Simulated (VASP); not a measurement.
# SiC (Imm2) in VASP: a series of runs, part 2 of 3

VASP 6.6.1. The steps go on from the part before.

## (4) Relaxation of cell and atoms, PBE, target pressure 130 GPa, at which the enthalpy is minimised

This run uses another cell than the first one, of 6.64 Å³/atom.

Input file INCAR:

```
SYSTEM = SiC
PREC = Accurate
ENCUT = 600
EDIFF = 1E-7
ISMEAR = 0
SIGMA = 0.1
LREAL = .FALSE.
LASPH = .TRUE.
NELM = 120
ALGO = Normal
ISIF = 3
LWAVE = .FALSE.
LCHARG = .FALSE.
GGA = PE
IBRION = 2
NSW = 80
EDIFFG = -0.01
PSTRESS = 1300.0
GGA_COMPAT = .FALSE.
NELMIN = 4
```

Input file KPOINTS:

```
Automatic mesh
0
G
  14 14 14
  0 0 0
```

Input file POSCAR:

```
SiC
1.0
   -1.7684379603      1.3821763628      1.3583309088
    1.7684379603     -1.3821763628      1.3583309088
    1.7684379603      1.3821763628     -1.3583309088
Si C
1 1
Selective dynamics
Direct
    0.0000000000      0.0000000000      0.0000000000  F F F
    0.9000000000      0.4000000000      0.5000000000  F F F
```

Potentials or basis: VASP PAW PBE potentials, release 64 (Si, C).

Command:

```console
$ cat potpaw_PBE.64/Si/POTCAR potpaw_PBE.64/C/POTCAR > POTCAR
$ mpirun -np 1 vasp_std > vasp.out
```

OUTCAR:

```text
SYSTEM = SiC
   PREC = Accurate
   ENCUT = 600
   EDIFF = 1E-7
   ISMEAR = 0
   LREAL = .FALSE.
   LASPH = .TRUE.
   NELM = 120
   ISIF = 3
   GGA = PE
   IBRION = 2
   NSW = 80
   EDIFFG = -0.01
   PSTRESS = 1300.0
   NELMIN = 4

 ion  position               nearest neighbor table
   1  0.000  0.000  0.000-   2 1.76   2 1.76   2 1.79   2 1.79   2 2.14   2 2.14
   2  0.900  0.400  0.500-   1 1.76   1 1.76   1 1.79   1 1.79   1 2.14   1 2.14

  LATTYP: Found a body centered orthorhombic cell.
 ALAT       =     2.7166618176
 B/A-ratio  =     1.0175549668
 C/A-ratio  =     1.3019198406

  Lattice vectors:

 A1 = (  -1.7684379603,   1.3821763628,  -1.3583309088)
 A2 = (  -1.7684379603,  -1.3821763628,   1.3583309088)
 A3 = (   1.7684379603,   1.3821763628,   1.3583309088)

Analysis of symmetry for initial positions (statically):
=====================================================================
 Subroutine PRICEL returns:
 Original cell was already a primitive cell.

 Routine SETGRP: Setting up the symmetry group for a
 body centered orthorhombic supercell.

 Subroutine GETGRP returns: Found  4 space group operations
 (whereof  4 operations were pure point group operations)
 out of a pool of  8 trial point group operations.

The static configuration has the point symmetry C_2v.

Analysis of symmetry for dynamics (positions and initial velocities):
=====================================================================
 Subroutine PRICEL returns:
 Original cell was already a primitive cell.

 Routine SETGRP: Setting up the symmetry group for a
 body centered orthorhombic supercell.

 Subroutine GETGRP returns: Found  4 space group operations
 (whereof  4 operations were pure point group operations)
 out of a pool of  8 trial point group operations.

The dynamic configuration has the point symmetry C_2v.

[... 153 lines left out ...]

 number of electron       8.0000000 magnetization

 Free energy of the ion-electron system (eV)
  ---------------------------------------------------
  ext. energy  EPLUGINS =         0.00000000
  ---------------------------------------------------
  free energy    TOTEN  =       -12.21005690 eV

  energy without entropy =      -12.20969491  energy(sigma->0) =      -12.20987590

------------------------ aborting loop because EDIFF is reached ----------------------------------------

  FORCE on cell =-STRESS in cart. coord.  units (eV):
  Direction    XX          YY          ZZ          XY          YZ          ZX
  --------------------------------------------------------------------------------------
  -------------------------------------------------------------------------------------
  Total       11.5541058      8.7805019      9.3798419      0.0000000      0.0000000      0.0000000
  in kB     1393.8885678   1059.2806935   1131.5851384      0.0000000      0.0000000      0.0000000
  external PRESSURE =    -105.0818668 kB  Pullay stress =    1300.0000000 kB
[... 97 lines left out ...]
  energy  without entropy=      -11.9614424162  energy(sigma->0) =      -11.96156726

  enthalpy is  TOTEN    =        -1.4687281852 eV   P V=       10.4929639172

[... ionic steps 4 to 7 ...]

--------------------------------------- Ionic step        8  -------------------------------------------

 number of electron       8.0000000 magnetization

------------------------ aborting loop because EDIFF is reached ----------------------------------------
[... 71 lines left out ...]
--------------------------------------- Ionic step       10  -------------------------------------------

 number of electron       8.0000000 magnetization

 Free energy of the ion-electron system (eV)
  ---------------------------------------------------
  ext. energy  EPLUGINS =         0.00000000
  ---------------------------------------------------
  free energy    TOTEN  =       -12.03453914 eV

  energy without entropy =      -12.03427005  energy(sigma->0) =      -12.03440459

 E-fermi :  16.6327     XC(G=0): -13.7885

 val. band max:       16.6284288001   @ k =  -0.4286   0.5000   0.4286
 cond. band min:      16.7295127839   @ k =  -0.0714   0.0714   0.0000
 fundamental gap:      0.1010839838
 Fermi energy:        16.6327454743

 k-point     1 :       0.0000    0.0000    0.0000
  band No.  band energies     occupation
      1      -5.0434      2.00000
      2      15.8368      2.00000
      3      15.9815      2.00000
      4      16.8046      0.01511
      5      24.9319      0.00000
      6      25.6809      0.00000
      7      26.1256      0.00000
      8      27.2623      0.00000
[... 243 lines left out ...]
 k-point    24 :       0.0714    0.1429    0.0000
  band No.  band energies     occupation
      1      -3.8995      2.00000
      2      12.2759      2.00000
      3      14.8189      2.00000
      4      15.3931      2.00000
      5      23.6297      0.00000
      6      24.7052      0.00000
      7      26.8099      0.00000
      8      27.6659      0.00000

 [... further k-points ...]

------------------------ aborting loop because EDIFF is reached ----------------------------------------

  FORCE on cell =-STRESS in cart. coord.  units (eV):
  Direction    XX          YY          ZZ          XY          YZ          ZX
  --------------------------------------------------------------------------------------
  -------------------------------------------------------------------------------------
  Total       10.5545352     10.5672263     10.5613499      0.0000000      0.0000000      0.0000000
  in kB     1299.0736034   1300.6356454   1299.9123599      0.0000000      0.0000000      0.0000000
  external PRESSURE =      -0.1261304 kB  Pullay stress =    1300.0000000 kB
[... 21 lines left out ...]
  energy  without entropy=      -12.0342700456  energy(sigma->0) =      -12.03440459

  enthalpy is  TOTEN    =        -1.4724772405 eV   P V=       10.5620618967

 reached required accuracy - stopping structural energy minimisation
```

CONTCAR:

```text
SiC
   1.00000000000000
    -1.7972276857058471    1.3545765292472820    1.3367472537927279
     1.7972276857058471   -1.3545765292472820    1.3367472537927279
     1.7972276857058471    1.3545765292472820   -1.3367472537927279
  Si              C
     1     1
Selective dynamics
Direct
     0.0000000000000000    0.0000000000000000    0.0000000000000000   F   F   F
     0.8999999999999986    0.3999999999999986    0.5000000000000000   F   F   F

  0.00000000E+00  0.00000000E+00  0.00000000E+00
  0.00000000E+00  0.00000000E+00  0.00000000E+00
```

Wall time 2.6 min (1 thread of Intel Xeon 8259CL, shared host); peak memory 0.19 GiB.

What came out:

- Free energy: -12.0345 eV
- Relaxed volume: 6.51 Å³/atom
- Relaxed cell: a = 2.618 Å, b = 2.618 Å, c = 2.618 Å, α = 93.28°, β = 117.67°, γ = 118.58°
- Space group after relaxing (to 0.1 Å): Imm2 (No. 44)
- Energy change on relaxing (the run minimises the enthalpy): +87.8 meV/atom
- Ionic steps: 10
- Pressure after relaxing: 130.0 GPa
- Band gap on the k mesh: zero (bands 4 and 5 overlap by 0.66 eV)

The path:
```csv
step,energy change (eV),largest force on free atoms (eV/Å),pressure (GPa),volume (Å³)
1,0.0000,0.0000,119.49,13.28
2,0.7160,0.0000,162.72,12.45
3,0.2484,0.0000,135.26,12.93
4,0.0434,0.0000,120.33,13.19
5,0.1664,0.0000,129.50,13.03
6,0.1680,0.0000,129.61,13.03
7,0.1829,0.0000,130.43,13.01
8,0.1785,0.0000,130.19,13.01
9,0.1717,0.0000,129.73,13.02
10,0.1755,0.0000,129.99,13.02
```

Final structure:
```
Si C
1.0
    -1.79723    1.35458    1.33675
     1.79723   -1.35458    1.33675
     1.79723    1.35458   -1.33675
Si C
1 1
Direct
  0.00000 0.00000 0.00000
  0.90000 0.40000 0.50000
```

Caveat: the cell is relaxed towards a set pressure, so the run minimises the enthalpy, not the energy; semilocal functionals underestimate gaps, and a narrow one can read as zero.

## (5) Relaxation of cell and atoms, PBE, target pressure 130 GPa, at which the enthalpy is minimised

This run uses another cell than the first one, of 6.80 Å³/atom.

Input file INCAR:

```
PREC     = Accurate       # precision mode
ENCUT    = 600            # plane-wave cutoff, eV
EDIFF    = 1E-7           # SCF threshold, eV
ISMEAR   = 0              # smearing method
SIGMA    = 0.1            # smearing width, eV
LREAL    = F              # projectors in reciprocal space
LASPH    = T              # aspherical terms in the spheres
NELM     = 120            # most SCF steps
ALGO     = Normal         # electronic algorithm
ISIF     = 3              # what is computed and relaxed
LWAVE    = F              # write WAVECAR
LCHARG   = F              # write CHGCAR
GGA      = PE             # functional
IBRION   = 2              # ionic algorithm
NSW      = 80             # ionic steps
EDIFFG   = -0.01          # ionic threshold
PSTRESS  = 1300.0       
GGA_COMPAT= F            
NELMIN   = 4
```

Input file KPOINTS:

```
Automatic mesh
0
Gamma
  14 14 14
```

Input file POSCAR:

```
SiC
1.0
   -1.7308102288      1.4103653533      1.3920354469
    1.7308102288     -1.4103653533      1.3920354469
    1.7308102288      1.4103653533     -1.3920354469
Si C
1 1
Selective dynamics
Direct
    0.0000000000      0.0000000000      0.0000000000  F F F
    0.8750000000      0.3750000000      0.5000000000  F F F
```

Potentials or basis: VASP PAW PBE potentials, release 64 (Si, C).

Command:

```console
$ cat potpaw_PBE.64/Si/POTCAR potpaw_PBE.64/C/POTCAR > POTCAR
$ mpirun -np 1 vasp_std > vasp.out
```

OUTCAR:

```text
PREC = Accurate
   ENCUT = 600
   EDIFF = 1E-7
   ISMEAR = 0
   LREAL = F
   LASPH = T
   NELM = 120
   ISIF = 3
   GGA = PE
   IBRION = 2
   NSW = 80
   EDIFFG = -0.01
   PSTRESS = 1300.0
   NELMIN = 4

 ion  position               nearest neighbor table
   1  0.000  0.000  0.000-   2 1.75   2 1.75   2 1.77   2 1.77   2 2.24   2 2.24
   2  0.875  0.375  0.500-   1 1.75   1 1.75   1 1.77   1 1.77   1 2.24   1 2.24

  LATTYP: Found a body centered orthorhombic cell.
 ALAT       =     2.7840708938
 B/A-ratio  =     1.0131677009
 C/A-ratio  =     1.2433664909

  Lattice vectors:

 A1 = (  -1.7308102288,   1.4103653533,  -1.3920354469)
 A2 = (  -1.7308102288,  -1.4103653533,   1.3920354469)
 A3 = (   1.7308102288,   1.4103653533,   1.3920354469)

Analysis of symmetry for initial positions (statically):
=====================================================================
 Subroutine PRICEL returns:
 Original cell was already a primitive cell.

 Routine SETGRP: Setting up the symmetry group for a
 body centered orthorhombic supercell.

 Subroutine GETGRP returns: Found  4 space group operations
 (whereof  4 operations were pure point group operations)
 out of a pool of  8 trial point group operations.

[... 293 lines left out ...]

 number of electron       8.0000000 magnetization

------------------------ aborting loop because EDIFF is reached ----------------------------------------
[... 71 lines left out ...]
--------------------------------------- Ionic step       11  -------------------------------------------

 number of electron       8.0000000 magnetization

 Free energy of the ion-electron system (eV)
  ---------------------------------------------------
  ext. energy  EPLUGINS =         0.00000000
  ---------------------------------------------------
  free energy    TOTEN  =       -11.98854716 eV

  energy without entropy =      -11.98805334  energy(sigma->0) =      -11.98830025

 E-fermi :  16.1681     XC(G=0): -13.6734

 val. band max:       16.1677954870   @ k =   0.0000   0.0714  -0.0000
 cond. band min:      16.2045886651   @ k =   0.5000   0.5000   0.3571
 fundamental gap:      0.0367931781
 Fermi energy:        16.1681373170

 k-point     1 :       0.0000    0.0000    0.0000
  band No.  band energies     occupation
      1      -5.1554      2.00000
      2      15.1467      2.00000
      3      15.4288      2.00000
      4      16.5605      0.00000
      5      24.3839      0.00000
      6      25.3496      0.00000
      7      25.7131      0.00000
      8      26.4212      0.00000
[... 243 lines left out ...]
 k-point    24 :       0.0714    0.1429   -0.0000
  band No.  band energies     occupation
      1      -4.0363      2.00000
      2      11.9334      2.00000
      3      14.3376      2.00000
      4      14.9946      2.00000
      5      22.9871      0.00000
      6      24.0271      0.00000
      7      26.1245      0.00000
      8      27.2684      0.00000

 [... further k-points ...]

------------------------ aborting loop because EDIFF is reached ----------------------------------------

  FORCE on cell =-STRESS in cart. coord.  units (eV):
  Direction    XX          YY          ZZ          XY          YZ          ZX
  --------------------------------------------------------------------------------------
  -------------------------------------------------------------------------------------
  Total       10.7694851     10.7691689     10.7731879      0.0000000      0.0000000      0.0000000
  in kB     1300.2203760   1300.1822047   1300.6674209      0.0000000      0.0000000      0.0000000
  external PRESSURE =       0.3566672 kB  Pullay stress =    1300.0000000 kB
[... 21 lines left out ...]
  energy  without entropy=      -11.9880533371  energy(sigma->0) =      -11.98830025

  enthalpy is  TOTEN    =        -1.2208874095 eV   P V=       10.7676597492

 reached required accuracy - stopping structural energy minimisation
```

CONTCAR:

```text
SiC
   1.00000000000000
    -1.7676856793900997    1.3821522888979314    1.3578994786554095
     1.7676856793900997   -1.3821522888979314    1.3578994786554095
     1.7676856793900997    1.3821522888979314   -1.3578994786554095
  Si              C
     1     1
Selective dynamics
Direct
     0.0000000000000000    0.0000000000000000    0.0000000000000000   F   F   F
     0.8750000000000000    0.3750000000000000    0.5000000000000000   F   F   F

  0.00000000E+00  0.00000000E+00  0.00000000E+00
  0.00000000E+00  0.00000000E+00  0.00000000E+00
```

Run time: 3.1 min. Hardware: 1 thread of Intel Xeon 8259CL, shared host; peak memory 0.19 GiB.

What came out:

```
Free energy                                                : -11.9885 eV
Relaxed volume                                             : 6.64 Å³/atom
Relaxed cell                                               : a = 2.623 Å, b = 2.623 Å, c = 2.623 Å, α = 95.25°, β = 116.40°, γ = 117.64°
Space group after relaxing (to 0.1 Å)                      : Imm2 (No. 44)
Energy change on relaxing (the run minimises the enthalpy) : +104.0 meV/atom
Ionic steps                                                : 11
Pressure after relaxing                                    : 130.0 GPa
Band gap on the k mesh                                     : zero (bands 4 and 5 overlap by 1.43 eV)
```

The path:
| step | energy change (eV) | largest force on free atoms (eV/Å) | pressure (GPa) | volume (Å³) |
| --- | --- | --- | --- | --- |
| 1 | 0.0000 | 0.0000 | 119.86 | 13.59 |
| 2 | 0.7129 | 0.0000 | 158.81 | 12.74 |
| 3 | 0.2697 | 0.0000 | 135.30 | 13.20 |
| 4 | 0.0385 | 0.0000 | 118.28 | 13.50 |
| 5 | 0.1763 | 0.0000 | 128.66 | 13.31 |
| 6 | 0.2151 | 0.0000 | 130.38 | 13.26 |
| 7 | 0.2116 | 0.0000 | 130.23 | 13.27 |
| 8 | 0.2018 | 0.0000 | 129.64 | 13.28 |
| 9 | 0.2057 | 0.0000 | 129.87 | 13.27 |
| 10 | 0.2110 | 0.0000 | 130.23 | 13.27 |
| 11 | 0.2081 | 0.0000 | 130.04 | 13.27 |

Final structure:
```
Si C
1.0
    -1.76769    1.38215    1.35790
     1.76769   -1.38215    1.35790
     1.76769    1.38215   -1.35790
Si C
1 1
Direct
  0.00000 0.00000 0.00000
  0.87500 0.37500 0.50000
```

Caveat: the cell is relaxed towards a set pressure, so the run minimises the enthalpy, not the energy.

[end of part 2 of 3]

The gap in the log of VASP goes by the Fermi energy; the results here count the filled bands.